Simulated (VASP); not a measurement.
# CdF2 (Fm-3m) in VASP: single point with PBE

Aim: the single point of CdF2 with PBE.

Program: VASP 6.6.1. These are calculated values, not measurements. Logs are shortened: lines on timing, memory, paths and dates and some standing lists are left out, and cuts for length are marked.

**1. The cell of the first run**

It takes space group Fm-3m (No. 225, cubic). The conventional cell has a = 5.457 Å, b = 5.457 Å, c = 5.457 Å, α = 90.00°, β = 90.00°, γ = 90.00°. Within 3.1 Å of Cd (site symmetry m-3m) lie 8 F at 2.36 Å. Within 3.1 Å of F (site symmetry -43m) lie 4 Cd at 2.36 Å and 6 F at 2.73 Å.

**2. Single point, PBE (13.54 Å³/atom)**

Input file INCAR:

```
PREC     = Accurate       # precision mode
ENCUT    = 600            # plane-wave cutoff, eV
EDIFF    = 1E-6           # SCF threshold, eV
ISMEAR   = 0              # smearing method
SIGMA    = 0.05           # smearing width, eV
LREAL    = False          # projectors in reciprocal space
LASPH    = True           # aspherical terms in the spheres
NELM     = 120            # most SCF steps
ALGO     = Normal         # electronic algorithm
ISIF     = 2              # what is computed and relaxed
LWAVE    = False          # write WAVECAR
LCHARG   = False          # write CHGCAR
GGA      = PE             # functional
NBANDS   = 20             # bands
GGA_COMPAT= False
```

Input file KPOINTS:

```
Automatic mesh
0
Gamma
  12 12 12
```

Input file POSCAR:

```
CdF2
1.0
    0.0000000000      2.7285422342      2.7285422342
    2.7285422342      0.0000000000      2.7285422342
    2.7285422342      2.7285422342      0.0000000000
Cd F
1 2
Direct
    0.0000000000      0.0000000000      0.0000000000
    0.2500000000      0.2500000000      0.2500000000
    0.7500000000      0.7500000000      0.7500000000
```

Potentials or basis: VASP PAW PBE potentials, release 64 (Cd, F).

Launch:

```sh
> cat potpaw_PBE.64/Cd/POTCAR potpaw_PBE.64/F/POTCAR > POTCAR
> mpirun -np 1 vasp_std > vasp.out
```

OUTCAR:

```text
PREC = Accurate
   ENCUT = 600
   EDIFF = 1E-6
   ISMEAR = 0
   LREAL = False
   LASPH = True
   NELM = 120
   ISIF = 2
   GGA = PE

 ion  position               nearest neighbor table
   1  0.000  0.000  0.000-   3 2.36   3 2.36   2 2.36   3 2.36   2 2.36   2 2.36   3 2.36   2 2.36

   2  0.250  0.250  0.250-   1 2.36   1 2.36   1 2.36   1 2.36
   3  0.750  0.750  0.750-   1 2.36   1 2.36   1 2.36   1 2.36

  LATTYP: Found a face centered cubic cell.
 ALAT       =     5.4570844684

  Lattice vectors:

 A1 = (   0.0000000000,   2.7285422342,   2.7285422342)
 A2 = (   2.7285422342,   0.0000000000,   2.7285422342)
 A3 = (   2.7285422342,   2.7285422342,   0.0000000000)

Analysis of symmetry for initial positions (statically):
=====================================================================
 Subroutine PRICEL returns:
 Original cell was already a primitive cell.

 Routine SETGRP: Setting up the symmetry group for a
 face centered cubic supercell.

 Subroutine GETGRP returns: Found 48 space group operations
 (whereof 48 operations were pure point group operations)
 out of a pool of 48 trial point group operations.

The static configuration has the point symmetry O_h .

Analysis of symmetry for dynamics (positions and initial velocities):
=====================================================================
 Subroutine PRICEL returns:
 Original cell was already a primitive cell.

 Routine SETGRP: Setting up the symmetry group for a
 face centered cubic supercell.

 Subroutine GETGRP returns: Found 48 space group operations
 (whereof 48 operations were pure point group operations)
 out of a pool of 48 trial point group operations.

The dynamic configuration has the point symmetry O_h .

 Subroutine INISYM returns: Found 48 space group operations
 (whereof 48 operations are pure point group operations),
 and found     1 'primitive' translations

----------------------------------------------------------------------------------------

                                     Primitive cell

  volume of cell :      40.6277

  direct lattice vectors                    reciprocal lattice vectors
     0.000000000  2.728542234  2.728542234    -0.183248034  0.183248034  0.183248034
     2.728542234  0.000000000  2.728542234     0.183248034 -0.183248034  0.183248034
     2.728542234  2.728542234  0.000000000     0.183248034  0.183248034 -0.183248034

  length of vectors
     3.858741433  3.858741433  3.858741433     0.317394905  0.317394905  0.317394905

  position of ions in fractional coordinates (direct lattice)
     0.000000000  0.000000000  0.000000000
     0.250000000  0.250000000  0.250000000
     0.750000000  0.750000000  0.750000000

  ion indices of the primitive-cell ions
   primitive index   ion index
                 1           1
                 2           2
                 3           3

----------------------------------------------------------------------------------------

 KPOINTS: Automatic mesh

Automatic generation of k-mesh.
 Grid dimensions read from file:
 generate k-points for:   12   12   12

 Generating k-lattice:

  Cartesian coordinates                     Fractional coordinates (reciprocal lattice)
    -0.015270669  0.015270669  0.015270669     0.083333333  0.000000000  0.000000000
     0.015270669 -0.015270669  0.015270669     0.000000000  0.083333333  0.000000000
     0.015270669  0.015270669 -0.015270669     0.000000000  0.000000000  0.083333333

  Length of vectors
     0.026449575  0.026449575  0.026449575

  Shift w.r.t. Gamma in fractional coordinates (k-lattice)
     0.000000000  0.000000000  0.000000000

 Subroutine IBZKPT returns following result:
 ===========================================

 Found     72 irreducible k-points:

 Following reciprocal coordinates:
            Coordinates               Weight
  0.000000  0.000000  0.000000      1.000000
  0.083333  0.000000  0.000000      8.000000
  0.166667  0.000000  0.000000      8.000000
  0.250000  0.000000  0.000000      8.000000
  0.333333  0.000000  0.000000      8.000000
  0.416667  0.000000  0.000000      8.000000
[... 16 lines left out ...]
  0.500000  0.166667  0.000000     24.000000
 -0.416667  0.166667  0.000000     24.000000
 [... further k-points ...]
   k-points           NKPTS =     72   k-points in BZ     NKDIM =     72   number of bands    NBANDS=     20
   number of dos      NEDOS =    301   number of ions     NIONS =      3
   total plane-waves  NPLWV =  32768
   dimension x,y,z NGX =    32 NGY =   32 NGZ =   32
   dimension x,y,z NGXF=    64 NGYF=   64 NGZF=   64
   ions per type =               1   2
   NGX,Y,Z   is equivalent  to a cutoff of  13.79, 13.79, 13.79 a.u.
   NGXF,Y,Z  is equivalent  to a cutoff of  27.57, 27.57, 27.57 a.u.
 SYSTEM =  unknown system
   PREC   = accura    normal or accurate (medium, high low for compatibility)
   ISTART =      0    job   : 0-new  1-cont  2-samecut
   ICHARG =      2    charge: 1-file 2-atom 10-const
   ISPIN  =      1    spin polarized calculation?
   LNONCOLLINEAR =      F non collinear calculations
   LSORBIT =      F    spin-orbit coupling
   LASPH  =      T    aspherical Exc in radial PAW
   ENCUT  =  600.0 eV  44.10 Ry    6.64 a.u.   7.71  7.71  7.71*2*pi/ulx,y,z
   NELM   =    120;   NELMIN=  2; NELMDL= -5     # of ELM steps
   EDIFF  = 0.1E-05   stopping-criterion for ELM
   LREAL  =      F    real-space projection
   EDIFFG = 0.1E-04   stopping-criterion for IOM
   NSW    =      0    number of steps for IOM
   IBRION =     -1    ionic relax: 0-MD 1-quasi-New 2-CG
   NFREE  =      0    steps in history (QN), initial steepest desc. (CG)
   ISIF   =      2    stress and relaxation
   ISYM   =      2    0-nonsym 1-usesym 2-fastsym
   POTIM  = 0.5000    time-step for ionic-motion
   TEBEG  =    0.0;   TEEND  =   0.0 temperature during run
   PSTRESS=    0.0 pullay stress
   NELECT =      26.0000    total number of electrons
   NUPDOWN=      -1.0000    fix difference up-down
   EMIN   =  10.00;   EMAX   =-10.00  energy-range for DOS
   EFERMI =   0.00;   METHOD = LEGACY
   ISMEAR =     0;   SIGMA  =   0.05  broadening in eV -4-tet -1-fermi 0-gaus
   EFERMI_NEDOS =   21; number of points for ismear=-14 and -15
   IALGO  =     38    algorithm
   IMIX   =      4    mixing-type and parameters
     AMIX     =   0.40;   BMIX     =  1.00
     AMIX_MAG =   1.60;   BMIX_MAG =  1.00
  volume/ion in A,a.u.               =      13.54        91.39
  Fermi-wavevector in a.u.,A,eV,Ry     =   1.410778  2.665983 27.079592  1.990294
  Thomas-Fermi vector in A             =   2.532697
   LORBIT       =      0    0 simple, 1 ext, 2 COOP (PROOUT), +10 PAW based schemes
   GGA     = PE    functional components
   LHFCALC =     F    Hartree Fock is set to
   AEXX    =    0.0000 exact exchange contribution
   IVDW    =     0    specifies the selected vdW correction
   LEPSILON=     F    determine dielectric tensor
   LRPA    =     F    only Hartree local field effects (RPA)
 non-spin polarized calculation
 Gauss-broadening in eV      SIGMA  =   0.05
  energy-cutoff  :      600.00
  volume of cell :       40.63
 maximum number of plane-waves:      1380
   NGX = 15   NGY = 15   NGZ = 15

 number of electron      25.9999986 magnetization

 Free energy of the ion-electron system (eV)
  ---------------------------------------------------
  ext. energy  EPLUGINS =         0.00000000
  ---------------------------------------------------
  free energy    TOTEN  =       -10.90345868 eV

  energy without entropy =      -10.90345868  energy(sigma->0) =      -10.90345868

 E-fermi :  -1.3871     XC(G=0): -10.2054

 val. band max:       -1.5939673141   @ k =  -0.2500   0.5000   0.2500
 cond. band min:       1.3404400760   @ k =   0.0000   0.0000   0.0000
 fundamental gap:      2.9344073902
 Fermi energy:        -1.3871194975

 k-point     1 :       0.0000    0.0000    0.0000
  band No.  band energies     occupation
      1     -22.1946      2.00000
      2     -21.1919      2.00000
      3      -7.1037      2.00000
      4      -7.1037      2.00000
      5      -7.1037      2.00000
      6      -6.0561      2.00000
[... 12 lines left out ...]
     19      18.0294      0.00000
     20      18.0294      0.00000

 k-point     2 :       0.0833    0.0000    0.0000
  band No.  band energies     occupation
      1     -22.1743      2.00000
      2     -21.2099      2.00000
      3      -7.0793      2.00000
      4      -7.0793      2.00000
      5      -7.0361      2.00000
      6      -6.0633      2.00000
[... 12 lines left out ...]
     19      17.8261      0.00000
     20      17.8261      0.00000

 k-point     3 :       0.1667    0.0000    0.0000
  band No.  band energies     occupation
      1     -22.1161      2.00000
      2     -21.2612      2.00000
      3      -7.0137      2.00000
      4      -7.0137      2.00000
      5      -6.8433      2.00000
      6      -6.0776      2.00000
[... 12 lines left out ...]
     19      17.3911      0.00000
     20      17.3911      0.00000

 k-point     4 :       0.2500    0.0000    0.0000
  band No.  band energies     occupation
      1     -22.0271      2.00000
      2     -21.3398      2.00000
      3      -6.9294      2.00000
      4      -6.9294      2.00000
      5      -6.5555      2.00000
      6      -6.0808      2.00000
[... 12 lines left out ...]
     19      16.9517      0.00000
     20      17.5827      0.00000

 k-point     5 :       0.3333    0.0000    0.0000
  band No.  band energies     occupation
      1     -21.9175      2.00000
      2     -21.4378      2.00000
      3      -6.8568      2.00000
      4      -6.8568      2.00000
      5      -6.2256      2.00000
      6      -6.0564      2.00000
[... 12 lines left out ...]
     19      16.6086      0.00000
     20      17.3499      0.00000
[... 353 lines left out ...]
      6      -6.2661      2.00000
[... 12 lines left out ...]
     19      17.9447      0.00000
     20      19.5508      0.00000

 k-point    22 :       0.4167    0.1667    0.0000
  band No.  band energies     occupation
      1     -21.8468      2.00000
      2     -21.4921      2.00000
      3      -6.7393      2.00000
      4      -6.7257      2.00000
      5      -6.2232      2.00000
      6      -6.0728      2.00000
[... 12 lines left out ...]
     19      17.5704      0.00000
     20      19.5593      0.00000

 k-point    23 :       0.5000    0.1667    0.0000
  band No.  band energies     occupation
      1     -21.7427      2.00000
      2     -21.5887      2.00000
      3      -6.7263      2.00000
      4      -6.6884      2.00000
      5      -6.1232      2.00000
      6      -6.0003      2.00000
[... 12 lines left out ...]
     19      17.1438      0.00000
     20      19.4637      0.00000

 k-point    24 :      -0.4167    0.1667    0.0000
  band No.  band energies     occupation
      1     -21.7033      2.00000
      2     -21.6275      2.00000
      3      -6.7362      2.00000
      4      -6.6777      2.00000
      5      -6.0598      2.00000
      6      -6.0367      2.00000
[... 12 lines left out ...]
     19      16.6830      0.00000
     20      19.3950      0.00000

 [... further k-points ...]

------------------------ aborting loop because EDIFF is reached ----------------------------------------

  FORCE on cell =-STRESS in cart. coord.  units (eV):
  Direction    XX          YY          ZZ          XY          YZ          ZX
  --------------------------------------------------------------------------------------
  -------------------------------------------------------------------------------------
  Total        0.4339003      0.4339003      0.4339003      0.0000000     -0.0000000      0.0000000
  in kB       17.1111236     17.1111236     17.1111236      0.0000000     -0.0000000      0.0000000
  external PRESSURE =      17.1111236 kB  Pullay stress =       0.0000000 kB

 VOLUME and BASIS-vectors are now :
 -----------------------------------------------------------------------------
  energy-cutoff  :      600.00
  volume of cell :       40.63
      direct lattice vectors                 reciprocal lattice vectors
     0.000000000  2.728542234  2.728542234    -0.183248034  0.183248034  0.183248034
     2.728542234  0.000000000  2.728542234     0.183248034 -0.183248034  0.183248034
     2.728542234  2.728542234  0.000000000     0.183248034  0.183248034 -0.183248034

 POSITION                                       TOTAL-FORCE (eV/Angst)
 -----------------------------------------------------------------------------------
      0.00000      0.00000      0.00000        -0.000000     -0.000000      0.000000
      1.36427      1.36427      1.36427         0.000000     -0.000000     -0.000000
      4.09281      4.09281      4.09281         0.000000      0.000000      0.000000
 -----------------------------------------------------------------------------------
    total drift:                                0.000000     -0.000000      0.000000

  FREE ENERGIE OF THE ION-ELECTRON SYSTEM (eV)
  ---------------------------------------------------
  free  energy   TOTEN  =       -10.9034586756 eV

  energy  without entropy=      -10.9034586756  energy(sigma->0) =      -10.90345868
```

Run time: 48 s. Hardware: 1 thread of Intel Xeon 8481C, shared host; peak memory 0.21 GiB.

What came out:

```yaml
Free_energy: -10.9035 eV
Pressure: 1.7 GPa
Band_gap_on_the_k_mesh: 2.93 eV (least direct gap 3.48 eV)
```

A k mesh can miss the band edges. Expect the measured gap to be larger: semilocal functionals such as PBE lack the derivative discontinuity.
